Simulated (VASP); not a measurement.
Write the native input for VASP 6.6.1 that does the following.

- Task: single point
- Functional: PBE
- Potentials or basis: VASP PAW PBE potentials, release 64 (Zn, Cd, Se)
- Cutoff: 500 eV
- k mesh: 6 × 6 × 4
- Occupations: gaussian, width 0.1 eV
- Spin: no spin polarisation
- Dipole correction: no
- Further INCAR settings: ALGO = Normal; EDIFF = 1e-06; NBANDS = 29

The structure of Zn2CdSe lies in POSCAR:

```
Zn2CdSe
1.0
    4.0839540400      0.0000000000      0.0000000000
   -2.0419770200      3.5368079500      0.0000000000
    0.0000000000      0.0000000000      5.3853228800
Zn Cd Se
2 1 1
Direct
    0.3333333300      0.6666666700      0.0000000000
    0.6666666700      0.3333333300      0.0000000000
    0.0000000000      0.0000000000      0.0000000000
    0.0000000000      0.0000000000      0.5000000000
```

The cell was generated, and may not be a known phase.

These files were run (other wordings do the same):

INCAR

```
PREC     = Accurate       # precision mode
ENCUT    = 500            # plane-wave cutoff, eV
EDIFF    = 1E-6           # SCF threshold, eV
ISMEAR   = 0              # smearing method
SIGMA    = 0.1            # smearing width, eV
LREAL    = F              # projectors in reciprocal space
LASPH    = T              # aspherical terms in the spheres
NELM     = 120            # most SCF steps
ALGO     = Normal         # electronic algorithm
ISIF     = 2              # what is computed and relaxed
LWAVE    = F              # write WAVECAR
LCHARG   = T              # write CHGCAR
GGA      = PE             # functional
LELF     = T              # ELF
LVHAR    = T            
NBANDS   = 29             # bands
GGA_COMPAT= F
```

KPOINTS

```
Automatic mesh
0
Gamma
  6 6 4
```

Potentials or basis: VASP PAW PBE potentials, release 64 (Zn, Cd, Se).

Command:

```sh
$ cat potpaw_PBE.64/Zn/POTCAR potpaw_PBE.64/Cd/POTCAR potpaw_PBE.64/Se/POTCAR > POTCAR
$ mpirun -np 1 vasp_std > vasp.out
```

It gave:

| Item | Value |
| --- | --- |
| Pressure | 28.9 GPa |
| Band gap on the k mesh | zero (bands 21 and 22 overlap by 3.98 eV) |

Caveat: the stress differs along the axes, from 3 to 42 GPa.

It took 28 s on 1 thread of Intel Xeon 8481C, with other jobs on the host, peak memory 0.2 GiB.
